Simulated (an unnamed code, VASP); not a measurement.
## One calculation of Ge, two programs

```
Ge
1.0
     4.02269    0.00000    0.00000
    -2.01134    3.48375    0.00000
     0.00000    0.00000   18.86852
Ge
4
Direct
  0.33333 0.66667 0.27476
  0.66667 0.33333 0.23849
  0.88889 0.11111 0.59191
  0.22222 0.77778 0.55565
```

Alike in both runs: task single point; functional PBE; dispersion D3(BJ); k mesh 9 × 9 × 1; occupations gaussian, width 0.1 eV; no spin polarisation.

|  | VASP | unnamed code |
| --- | --- | --- |
| version | VASP 6.6.1 | unnamed code |
| potentials or method | VASP PAW PBE potentials, release 64 (Ge_d) | scalar-relativistic, plane waves, PAW |
| plane-wave cutoff (eV) | 520 | 420 |
| valence electrons in the cell | 56 | 56 |

|  | VASP | unnamed code | unnamed code less VASP |
| --- | --- | --- | --- |
| gap on the k mesh at the Fermi level (eV) | 0.02 | 0.02 | 0.000 |
| least direct gap on the mesh (eV) | 0.02 | 0.02 | 0.000 |
| rms of the force components (eV/Å) | 0.020 | 0.020 | -0.0001 |

Atom by atom the forces differ by 0.001 eV/Å (rms over components).

Time and hardware:

- unnamed code: 13 s of wall time on 1 thread of an Arm Neoverse V2, started by `dft run input.yaml --threads 1 --pin off --max-ram 3072MiB --backend cpu --events-out ev --progress --plain --runs-dir out`.

Each run was timed once on a shared host, so it is rough. A time includes anything else that the run computed. The unnamed code was a development build.
